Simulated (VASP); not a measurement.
A run of VASP 6.6.1 is set up as follows.

INCAR

```
ALGO = Normal
DIPOL = 0.5 0.5 0.700
EDIFF = 1E-6
ENCUT = 520
GGA = PE
GGA_COMPAT = F
IDIPOL = 3
ISIF = 2
ISMEAR = 1
LASPH = T
LCHARG = T
LDIPOL = T
LELF = T
LREAL = F
LVACPOTAV = T
LVHAR = T
LWAVE = F
NBANDS = 26
NELM = 120
NELMDL = -8
PREC = Accurate
SIGMA = 0.1
```

The input KPOINTS:

```
k-points
0
Gamma
  12 12 1
```

Contents of POSCAR:

```
CoSi2
1.0
    3.6174699743      0.0000000000      0.0000000000
   -1.8087349871      3.1328208952      0.0000000000
    0.0000000000      0.0000000000     28.3676978776
Si Co
4 2
Direct
    0.3333333333      0.6666666667      0.6168181600
    0.6666666667      0.3333333333      0.6745876601
    0.0000000000      0.0000000000      0.7254287164
    0.3333333333      0.6666666667      0.7837939793
    0.0000000000      0.0000000000      0.6416957501
    0.6666666667      0.3333333333      0.7566011667
```

Potentials or basis: VASP PAW PBE potentials, release 64 (Si, Co).

The run is started by

```bash
$ cat potpaw_PBE.64/Si/POTCAR potpaw_PBE.64/Co/POTCAR > POTCAR
$ mpirun -np 1 vasp_std > vasp.out
```

**Question.** Predict the largest force.

**Answer.** 0.655 eV/Å.

**Question.** What does it give for the band gap on the k mesh?

**Answer.** Zero (bands 17 and 18 overlap by 2.51 eV).

Forces on the atoms (eV/Å):
```
Si   0.000  0.000 -0.506
Si   0.000  0.000 -0.286
Si   0.000  0.000 -0.011
Si   0.000  0.000  0.020
Co   0.000  0.000  0.655
Co   0.000  0.000  0.127
```

Spin polarisation is off, so any magnetic state and its effect on volume and gap are missing.

Timing: the PBE single point behind this (6 atoms in its input) needed 7.6 min (wall time) on one MPI rank of Intel Xeon 8481C. The host was shared, so the time is rough.
